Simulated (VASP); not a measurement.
# B6P6H (a cell with a defect) in VASP: notebook

B6P6H (a cell with a defect) is run at these levels: PBEsol; tasks: single point.

Everything below comes from runs of VASP 6.6.1. Logs are shortened: lines on timing, memory, paths and dates and some standing lists are left out, and cuts for length are marked.

### 1 The cell of the first run

The cell holds a defect, 13 atoms: a = 5.274 Å, b = 5.507 Å, c = 5.507 Å, α = 120.00°, β = 90.00°, γ = 90.00°.

### 2 Single point, PBEsol

The input, INCAR:

```
  PREC = Accurate
  ENCUT = 420
  EDIFF = 1E-6
  ISMEAR = 0
  SIGMA = 0.05
  LREAL = False
  LASPH = True
  NELM = 120
  ALGO = Normal
  ISIF = 2
  LWAVE = False
  LCHARG = False
  GGA = PS
  NELECT = 48.0
  NBANDS = 36
  GGA_COMPAT = False
```

The input, KPOINTS:

```
Automatic mesh
0
Gamma
  4 6 6
```

The input, POSCAR:

```
B6P6H
1.0
    0.0000000000      0.0000000000      5.2744374064
    4.7689499976     -2.7533545648      0.0000000000
    0.0000000000      5.5067091297      0.0000000000
B P H
6 6 1
Direct
    0.5004522514      0.3333333333      0.3333333333
    0.5004522514      0.0000000000      0.6666666667
    0.5004522514      0.6666666667      1.0000000000
    0.0004522514      1.0000000000      0.3333333333
    0.0004522514      0.6666666667      0.6666666667
    0.0004522514      0.3333333333      1.0000000000
    0.8745477486      0.3333333333      0.3333333333
    0.8745477486      0.0000000000      0.6666666667
    0.8745477486      0.6666666667      1.0000000000
    0.3745477486      1.0000000000      0.3333333333
    0.3745477486      0.6666666667      0.6666666667
    0.3745477486      0.3333333333      1.0000000000
   -0.9162144153      1.1388888889      0.1944444444
```

Potentials or basis: VASP PAW PBE potentials, release 64 (B, P, H).

The run is started by

```bash
$ cat potpaw_PBE.64/B/POTCAR potpaw_PBE.64/P/POTCAR potpaw_PBE.64/H/POTCAR > POTCAR
$ mpirun -np 1 vasp_std > vasp.out
```

OUTCAR:

```text
PREC = Accurate
   ENCUT = 420
   EDIFF = 1E-6
   ISMEAR = 0
   LREAL = False
   LASPH = True
   NELM = 120
   ISIF = 2
   GGA = PS
   NELECT = 48.0

 ion  position               nearest neighbor table
   1  0.500  0.333  0.333-  10 1.95  12 1.95  11 1.95   7 1.97
   2  0.500  0.000  0.667-  11 1.95  12 1.95  10 1.95   8 1.97
   3  0.500  0.667  0.000-  11 1.95  10 1.95  12 1.95   9 1.97
   4  0.000  0.000  0.333-  13 1.40   7 1.95   9 1.95   8 1.95  10 1.97
   5  0.000  0.667  0.667-   8 1.95   9 1.95   7 1.95  11 1.97
   6  0.000  0.333  0.000-   7 1.95   8 1.95   9 1.95  12 1.97
   7  0.875  0.333  0.333-  13 1.46   4 1.95   6 1.95   5 1.95   1 1.97
   8  0.875  0.000  0.667-   5 1.95   6 1.95   4 1.95   2 1.97
   9  0.875  0.667  0.000-   5 1.95   4 1.95   6 1.95   3 1.97
  10  0.375  0.000  0.333-   1 1.95   3 1.95   2 1.95   4 1.97
  11  0.375  0.667  0.667-   2 1.95   3 1.95   1 1.95   5 1.97
  12  0.375  0.333  0.000-   1 1.95   2 1.95   3 1.95   6 1.97
  13  0.084  0.139  0.194-   4 1.40   7 1.46

  LATTYP: Found a hexagonal cell.
 ALAT       =     5.5067091297
 C/A-ratio  =     0.9578202302

  Lattice vectors:

 A1 = (   4.7689499976,  -2.7533545648,   0.0000000000)
 A2 = (   0.0000000000,   5.5067091297,   0.0000000000)
 A3 = (   0.0000000000,   0.0000000000,   5.2744374064)

Analysis of symmetry for initial positions (statically):
=====================================================================
 Subroutine PRICEL returns:
 Original cell was already a primitive cell.

 Routine SETGRP: Setting up the symmetry group for a
 hexagonal supercell.

 Subroutine GETGRP returns: Found  1 space group operations
 (whereof  1 operations were pure point group operations)
 out of a pool of 24 trial point group operations.

The static configuration has the point symmetry C_1 .

Analysis of symmetry for dynamics (positions and initial velocities):
=====================================================================
 Subroutine PRICEL returns:
 Original cell was already a primitive cell.

 Routine SETGRP: Setting up the symmetry group for a
 hexagonal supercell.

 Subroutine GETGRP returns: Found  1 space group operations
 (whereof  1 operations were pure point group operations)
 out of a pool of 24 trial point group operations.

The dynamic configuration has the point symmetry C_1 .

 Subroutine INISYM returns: Found  1 space group operations
 (whereof  1 operations are pure point group operations),
 and found     1 'primitive' translations

----------------------------------------------------------------------------------------

                                     Primitive cell

  volume of cell :     138.5132

  direct lattice vectors                    reciprocal lattice vectors
     0.000000000  0.000000000  5.274437406     0.000000000  0.000000000  0.189593680
     4.768949998 -2.753354565  0.000000000     0.209689764  0.000000000  0.000000000
     0.000000000  5.506709130  0.000000000     0.104844882  0.181596663  0.000000000

  length of vectors
     5.274437406  5.506709130  5.506709130     0.189593680  0.209689764  0.209689764

  position of ions in fractional coordinates (direct lattice)
     0.500452251  0.333333333  0.333333333
     0.500452251  0.000000000  0.666666667
     0.500452251  0.666666667  0.000000000
     0.000452251  0.000000000  0.333333333
     0.000452251  0.666666667  0.666666667
     0.000452251  0.333333333  0.000000000
     0.874547749  0.333333333  0.333333333
     0.874547749  0.000000000  0.666666667
     0.874547749  0.666666667  0.000000000
     0.374547749  0.000000000  0.333333333
     0.374547749  0.666666667  0.666666667
     0.374547749  0.333333333  0.000000000
     0.083785585  0.138888889  0.194444444

  ion indices of the primitive-cell ions
   primitive index   ion index
                 1           1
                 2           2
                 3           3
                 4           4
                 5           5
                 6           6
                 7           7
                 8           8
                 9           9
                10          10
                11          11
                12          12
                13          13

----------------------------------------------------------------------------------------

 KPOINTS: Automatic mesh

Automatic generation of k-mesh.
 Grid dimensions read from file:
 generate k-points for:    4    6    6

 Generating k-lattice:

  Cartesian coordinates                     Fractional coordinates (reciprocal lattice)
     0.000000000  0.000000000  0.047398420     0.250000000  0.000000000  0.000000000
     0.034948294  0.000000000  0.000000000     0.000000000  0.166666667  0.000000000
     0.017474147  0.030266110  0.000000000     0.000000000 -0.000000000  0.166666667

  Length of vectors
     0.047398420  0.034948294  0.034948294

  Shift w.r.t. Gamma in fractional coordinates (k-lattice)
     0.000000000  0.000000000  0.000000000

 Subroutine IBZKPT returns following result:
 ===========================================

 Found     76 irreducible k-points:

 Following reciprocal coordinates:
            Coordinates               Weight
  0.000000  0.000000  0.000000      1.000000
  0.250000  0.000000  0.000000      2.000000
  0.500000  0.000000  0.000000      1.000000
  0.000000  0.166667  0.000000      2.000000
  0.000000 -0.000000  0.166667      2.000000
  0.000000 -0.166667  0.166667      2.000000
[... 16 lines left out ...]
  0.250000  0.000000 -0.333333      2.000000
  0.250000  0.333333 -0.333333      2.000000
 [... further k-points ...]
   k-points           NKPTS =     76   k-points in BZ     NKDIM =     76   number of bands    NBANDS=     36
   number of dos      NEDOS =    301   number of ions     NIONS =     13
   total plane-waves  NPLWV =  57600
   dimension x,y,z NGX =    36 NGY =   40 NGZ =   40
   dimension x,y,z NGXF=    72 NGYF=   80 NGZF=   80
   ions per type =               6   6   1
   NGX,Y,Z   is equivalent  to a cutoff of  11.35, 12.08, 12.08 a.u.
   NGXF,Y,Z  is equivalent  to a cutoff of  22.69, 24.15, 24.15 a.u.
 SYSTEM =  unknown system
   PREC   = accura    normal or accurate (medium, high low for compatibility)
   ISTART =      0    job   : 0-new  1-cont  2-samecut
   ICHARG =      2    charge: 1-file 2-atom 10-const
   ISPIN  =      1    spin polarized calculation?
   LNONCOLLINEAR =      F non collinear calculations
   LSORBIT =      F    spin-orbit coupling
   LASPH  =      T    aspherical Exc in radial PAW
   ENCUT  =  420.0 eV  30.87 Ry    5.56 a.u.   8.81  9.20  9.20*2*pi/ulx,y,z
   NELM   =    120;   NELMIN=  2; NELMDL= -5     # of ELM steps
   EDIFF  = 0.1E-05   stopping-criterion for ELM
   LREAL  =      F    real-space projection
   EDIFFG = 0.1E-04   stopping-criterion for IOM
   NSW    =      0    number of steps for IOM
   IBRION =     -1    ionic relax: 0-MD 1-quasi-New 2-CG
   NFREE  =      0    steps in history (QN), initial steepest desc. (CG)
   ISIF   =      2    stress and relaxation
   ISYM   =      2    0-nonsym 1-usesym 2-fastsym
   POTIM  = 0.5000    time-step for ionic-motion
   TEBEG  =    0.0;   TEEND  =   0.0 temperature during run
   PSTRESS=    0.0 pullay stress
   NELECT =      48.0000    total number of electrons
   NUPDOWN=      -1.0000    fix difference up-down
   EMIN   =  10.00;   EMAX   =-10.00  energy-range for DOS
   EFERMI =   0.00;   METHOD = LEGACY
   ISMEAR =     0;   SIGMA  =   0.05  broadening in eV -4-tet -1-fermi 0-gaus
   EFERMI_NEDOS =   21; number of points for ismear=-14 and -15
   IALGO  =     38    algorithm
   IMIX   =      4    mixing-type and parameters
     AMIX     =   0.40;   BMIX     =  1.00
     AMIX_MAG =   1.60;   BMIX_MAG =  1.00
  volume/ion in A,a.u.               =      10.65        71.90
  Fermi-wavevector in a.u.,A,eV,Ry     =   1.149895  2.172987 17.990423  1.322259
  Thomas-Fermi vector in A             =   2.286562
   LORBIT       =      0    0 simple, 1 ext, 2 COOP (PROOUT), +10 PAW based schemes
   GGA     = PS    functional components
   LHFCALC =     F    Hartree Fock is set to
   AEXX    =    0.0000 exact exchange contribution
   IVDW    =     0    specifies the selected vdW correction
   LEPSILON=     F    determine dielectric tensor
   LRPA    =     F    only Hartree local field effects (RPA)
 non-spin polarized calculation
 Gauss-broadening in eV      SIGMA  =   0.05
  energy-cutoff  :      420.00
  volume of cell :      138.51
 maximum number of plane-waves:      2734
   NGX = 17   NGY = 19   NGZ = 19

 number of electron      47.9999997 magnetization

 Free energy of the ion-electron system (eV)
  ---------------------------------------------------
  ext. energy  EPLUGINS =         0.00000000
  ---------------------------------------------------
  free energy    TOTEN  =       -90.74788372 eV

  energy without entropy =      -90.74771476  energy(sigma->0) =      -90.74779924

 E-fermi :   8.0101     XC(G=0): -11.0929

 val. band max:        7.9642280790   @ k =   0.0000   0.0000   0.0000
 cond. band min:       8.0559381364   @ k =   0.0000   0.0000   0.0000
 fundamental gap:      0.0917100574
 Fermi energy:         8.0100831075

 k-point     1 :       0.0000    0.0000    0.0000
  band No.  band energies     occupation
      1      -8.4659      2.00000
      2      -5.2576      2.00000
      3      -4.4059      2.00000
      4      -3.6365      2.00000
      5      -3.4983      2.00000
      6      -3.3811      2.00000
[... 28 lines left out ...]
     35      15.2631      0.00000
     36      15.4341      0.00000
[... 866 lines left out ...]
      6      -3.2694      2.00000
[... 28 lines left out ...]
     35      13.1761      0.00000
     36      13.2403      0.00000

 [... further k-points ...]

------------------------ aborting loop because EDIFF is reached ----------------------------------------

  FORCE on cell =-STRESS in cart. coord.  units (eV):
  Direction    XX          YY          ZZ          XY          YZ          ZX
  --------------------------------------------------------------------------------------
  -------------------------------------------------------------------------------------
  Total       -7.9641157     -9.5493705     -7.0787516      0.0053037      0.5774174     -1.6422338
  in kB      -92.1206716   -110.4572626    -81.8796937      0.0613474      6.6789682    -18.9956662
  external PRESSURE =     -94.8192093 kB  Pullay stress =       0.0000000 kB

 VOLUME and BASIS-vectors are now :
 -----------------------------------------------------------------------------
  energy-cutoff  :      420.00
  volume of cell :      138.51
      direct lattice vectors                 reciprocal lattice vectors
     0.000000000  0.000000000  5.274437406     0.000000000  0.000000000  0.189593680
     4.768949998 -2.753354565  0.000000000     0.209689764  0.000000000  0.000000000
     0.000000000  5.506709130  0.000000000     0.104844882  0.181596663  0.000000000

 POSITION                                       TOTAL-FORCE (eV/Angst)
 -----------------------------------------------------------------------------------
      1.58965      0.91778      2.63960        -0.357031     -0.099274     -0.333959
      0.00000      3.67114      2.63960         0.042496      0.032500     -0.149690
      3.17930     -1.83557      2.63960         0.051011     -0.016741     -0.177666
      0.00000      1.83557      0.00239        -1.023417      0.123928      0.416597
      3.17930      1.83557      0.00239        -0.290186     -0.107362      0.471287
      1.58965     -0.91778      0.00239        -0.012277     -0.413539      0.291258
      1.58965      0.91778      4.61275         2.784715      0.127199     -2.581926
      0.00000      3.67114      4.61275         0.292580      0.110876     -0.448857
      3.17930     -1.83557      4.61275        -0.093072     -0.014617     -0.484434
      0.00000      1.83557      1.97553        -0.428153      0.340954      1.145079
      3.17930      1.83557      1.97553         0.070534      0.080827      0.475394
      1.58965     -0.91778      1.97553         0.045679     -0.251643      0.484536
      0.66235      0.68834      0.44192        -1.082879      0.086891      0.892382
 -----------------------------------------------------------------------------------
    total drift:                                0.000009     -0.000028      0.000138

  FREE ENERGIE OF THE ION-ELECTRON SYSTEM (eV)
  ---------------------------------------------------
  free  energy   TOTEN  =       -90.7478837205 eV

  energy  without entropy=      -90.7477147585  energy(sigma->0) =      -90.74779924
```

It took 5.8 min on 1 thread of Oxide Virtual Turin-like, shared host; peak memory 0.32 GiB.

Results:

```yaml
Free_energy: -90.7479 eV
Largest_force: 3.800 eV/Å
```

Forces on the atoms (eV/Å):
```
B   -0.357 -0.099 -0.334
B    0.042  0.033 -0.150
B    0.051 -0.017 -0.178
B   -1.023  0.124  0.417
B   -0.290 -0.107  0.471
B   -0.012 -0.414  0.291
P    2.785  0.127 -2.582
P    0.293  0.111 -0.449
P   -0.093 -0.015 -0.484
P   -0.428  0.341  1.145
P    0.071  0.081  0.475
P    0.046 -0.252  0.485
H   -1.083  0.087  0.892
```

Caveat: the cell carries a net charge on a neutralising background, which shifts energy and pressure; the cell is charged against a uniform background, so pressure and absolute levels hang on convention; the PAW data sets were made with another functional, which shifts forces and pressure a little.

### 3 Single point, PBEsol

The input, INCAR:

```
SYSTEM = B6P6H
  PREC = Accurate
  ENCUT = 420
  EDIFF = 1E-6
  ISMEAR = 0
  SIGMA = 0.05
  LREAL = .False.
  LASPH = .True.
  NELM = 120
  ALGO = Normal
  ISIF = 2
  LWAVE = .False.
  LCHARG = .True.
  GGA = PS
  LELF = .True.
  LVHAR = .True.
  NELECT = 48.0
  NBANDS = 36
  GGA_COMPAT = .False.
```

The input, KPOINTS:

```
Automatic mesh
0
Gamma
  4 6 6
  0 0 0
```

POSCAR, as its differences from that of step 2:

```diff
@@ -20,2 +20,2 @@
     0.3745477486      0.3333333333      1.0000000000
-   -0.9162144153      1.1388888889      0.1944444444
+   -0.0828810820      1.1388888889      0.1944444444
```

Potentials or basis: VASP PAW PBE potentials, release 64 (B, P, H).

The run is started by

```bash
$ cat potpaw_PBE.64/B/POTCAR potpaw_PBE.64/P/POTCAR potpaw_PBE.64/H/POTCAR > POTCAR
$ mpirun -np 1 vasp_std > vasp.out
```

OUTCAR:

```text
SYSTEM = B6P6H
   PREC = Accurate
   ENCUT = 420
   EDIFF = 1E-6
   ISMEAR = 0
   LREAL = .False.
   LASPH = .True.
   NELM = 120
   ISIF = 2
   GGA = PS
   NELECT = 48.0

 ion  position               nearest neighbor table
   1  0.500  0.333  0.333-  10 1.95  12 1.95  11 1.95   7 1.97
   2  0.500  0.000  0.667-  11 1.95  12 1.95  10 1.95   8 1.97
   3  0.500  0.667  0.000-  11 1.95  10 1.95  12 1.95   9 1.97
   4  0.000  0.000  0.333-  13 1.40   7 1.95   9 1.95   8 1.95  10 1.97
   5  0.000  0.667  0.667-   8 1.95   9 1.95   7 1.95  11 1.97
   6  0.000  0.333  0.000-   7 1.95   8 1.95   9 1.95  12 1.97
[... 1171 lines left out ...]
  energy-cutoff  :      420.00
  volume of cell :      138.51
      direct lattice vectors                 reciprocal lattice vectors
     0.000000000  0.000000000  5.274437406     0.000000000  0.000000000  0.189593680
     4.768949998 -2.753354565  0.000000000     0.209689764  0.000000000  0.000000000
     0.000000000  5.506709130  0.000000000     0.104844882  0.181596663  0.000000000

 POSITION                                       TOTAL-FORCE (eV/Angst)
 -----------------------------------------------------------------------------------
      1.58965      0.91778      2.63960        -0.079379      0.006271     -0.236713
      0.00000      3.67114      2.63960        -0.002672      0.049834     -0.314809
      3.17930     -1.83557      2.63960         0.024474     -0.021119     -0.266187
      0.00000      1.83557      0.00239        -1.616101      0.957152      0.976760
      3.17930      1.83557      0.00239        -0.060321      0.252887      1.018932
      1.58965     -0.91778      0.00239         0.142746     -0.678099      0.588067
      1.58965      0.91778      4.61275        28.354771      5.883347     -8.244047
      0.00000      3.67114      4.61275         0.204940     -0.267462     -0.832809
      3.17930     -1.83557      4.61275        -0.515422      0.054712     -0.593488
      0.00000      1.83557      1.97553         0.055209     -0.055499      0.336683
      3.17930      1.83557      1.97553         0.056205      0.048006      0.333109
      1.58965     -0.91778      1.97553         0.022366      0.004856      0.286929
      0.66235      0.68834      4.83729       -26.586816     -6.234887      6.947575
 -----------------------------------------------------------------------------------
    total drift:                                0.000623      0.000242     -0.000235

  FREE ENERGIE OF THE ION-ELECTRON SYSTEM (eV)
  ---------------------------------------------------
  free  energy   TOTEN  =       -85.8059400110 eV

  energy  without entropy=      -85.8059373211  energy(sigma->0) =      -85.80593867
```

OSZICAR:

```text
N       E                     dE             d eps       ncg     rms          rms(c)
DAV:   1     0.108627008753E+03    0.10863E+03   -0.18606E+04  5472   0.100E+03
DAV:   2    -0.807352481725E+02   -0.18936E+03   -0.17760E+03  7088   0.190E+02
DAV:   3    -0.899840697949E+02   -0.92488E+01   -0.91362E+01  7064   0.404E+01
DAV:   4    -0.901112566713E+02   -0.12719E+00   -0.12675E+00  7000   0.550E+00
DAV:   5    -0.901140203080E+02   -0.27636E-02   -0.27608E-02  6880   0.714E-01    0.192E+01
DAV:   6    -0.865943436910E+02    0.35197E+01   -0.49872E+00  6216   0.871E+00    0.109E+01
DAV:   7    -0.858359143721E+02    0.75843E+00   -0.23372E+00  6788   0.610E+00    0.264E+00
DAV:   8    -0.858059913181E+02    0.29923E-01   -0.20957E-01  6652   0.203E+00    0.120E+00
DAV:   9    -0.858056162386E+02    0.37508E-03   -0.10564E-02  6948   0.457E-01    0.632E-01
DAV:  10    -0.858058559383E+02   -0.23970E-03   -0.11403E-03  6720   0.161E-01    0.153E-01
DAV:  11    -0.858059323838E+02   -0.76446E-04   -0.19962E-04  6772   0.631E-02    0.405E-02
DAV:  12    -0.858059357069E+02   -0.33231E-05   -0.16409E-05  6940   0.194E-02    0.202E-02
DAV:  13    -0.858059399981E+02   -0.42912E-05   -0.87203E-06  6320   0.130E-02    0.610E-03
DAV:  14    -0.858059400110E+02   -0.12888E-07   -0.57049E-07  3764   0.382E-03
   1 F= -.85805940E+02 E0= -.85805939E+02  d E =-.268993E-05
```

Run time: 8.3 min. Hardware: 1 thread of Oxide Virtual Turin-like, shared host; peak memory 0.32 GiB.

Results:

| Property | Result |
| --- | --- |
| Free energy | -85.8059 eV |
| Largest force | 30.109 eV/Å |

Forces in eV/Å, atoms in the order of the input:
```
B    -0.079   0.006  -0.237
B    -0.003   0.050  -0.315
B     0.024  -0.021  -0.266
B    -1.616   0.957   0.977
B    -0.060   0.253   1.019
B     0.143  -0.678   0.588
P    28.355   5.883  -8.244
P     0.205  -0.267  -0.833
P    -0.515   0.055  -0.593
P     0.055  -0.055   0.337
P     0.056   0.048   0.333
P     0.022   0.005   0.287
H   -26.587  -6.235   6.948
```

Caveat: the cell carries a net charge on a neutralising background, which shifts energy and pressure; the cell is charged against a uniform background, so pressure and absolute levels hang on convention; the PAW data sets were made with another functional, which shifts forces and pressure a little.
